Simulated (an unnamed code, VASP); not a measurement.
**Bi in VASP and in the unnamed code**

```
Bi
1.0
    -1.80846    1.80846    2.43853
     1.80846   -1.80846    2.43853
     1.80846    1.80846   -2.43853
Bi
1
Cartesian
  0.0000 0.0000 0.0000
```

Alike in both runs: task single point; functional PBEsol; dispersion D3(BJ); k mesh 18 × 18 × 18; occupations gaussian, width 0.15 eV; no spin polarisation.

```csv
,VASP,unnamed code
version,VASP 6.6.1,unnamed code
potentials or method,"VASP PAW PBE potentials, release 64 (Bi_d)","scalar-relativistic, plane waves, PAW"
plane-wave cutoff (eV),520,420
valence electrons in the cell,15,15
```

|  | VASP | unnamed code | unnamed code less VASP |
| --- | --- | --- | --- |
| gap on the k mesh at the Fermi level (eV) | none | none | - |
| pressure (GPa) | -5.7 | -5.6 | +0.05 |
| traceless stress, the component that is largest in VASP (GPa) | -0.45 | -0.45 | +0.001 |

VASP's potentials were made for PBE, not for PBEsol. A gap of «none» marks a metal or a gap that the smearing closes.

Spin-orbit coupling is off throughout.

How long it took:

- unnamed code: 16 s of wall time on 1 thread of an Arm Neoverse N1, started by `dft run input.yaml --threads 1 --pin off --max-ram 2048MiB --backend cpu --events-out ev --progress --plain --runs-dir out`.

Each time is that of a single run on a shared host, so it is rough. A time includes anything else that the run computed. The unnamed code was a development build. These times show the scale of the cost.
